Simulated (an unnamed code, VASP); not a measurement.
Two plane-wave programs on BaS

```
Ba S
1.0
     0.00000    3.21191    3.21191
     3.21191    0.00000    3.21191
     3.21191    3.21191    0.00000
Ba S
1 1
Direct
  0.00000 0.00000 0.00000
  0.50000 0.50000 0.50000
```

Alike in both runs: task single point; functional PBEsol; k mesh 6 × 6 × 6; no spin polarisation.

|  | VASP | unnamed code |
| --- | --- | --- |
| version | VASP 6.6.1 | unnamed code |
| potentials or method | VASP PAW PBE potentials, release 64 (Ba_sv, S) | plane waves |
| plane-wave cutoff (eV) | 520 | 420 |
| occupations | gaussian, width 0.01 eV | fixed |
| valence electrons in the cell | 16 | 16 |

|  | VASP | unnamed code | unnamed code less VASP |
| --- | --- | --- | --- |
| gap on the k mesh at the Fermi level (eV) | 2.01 | 2.11 | +0.095 |
| pressure (GPa) | -1.2 | -1.8 | -0.58 |

VASP's potentials were made for PBE, not for PBEsol.

Spin-orbit coupling is off throughout.

Time and hardware:

- unnamed code: 0.87 s of wall time on 4 threads (processor not recorded), started by `dft run input.yaml --threads 4 --pin off --max-ram 3686MiB --backend cpu --events-out ev --progress --plain --runs-dir out`.

Each time is that of a single run on a host shared with other jobs, which can slow it. A run may also have computed things that aren't shown. The unnamed code was a development build. These times show the scale of the cost.
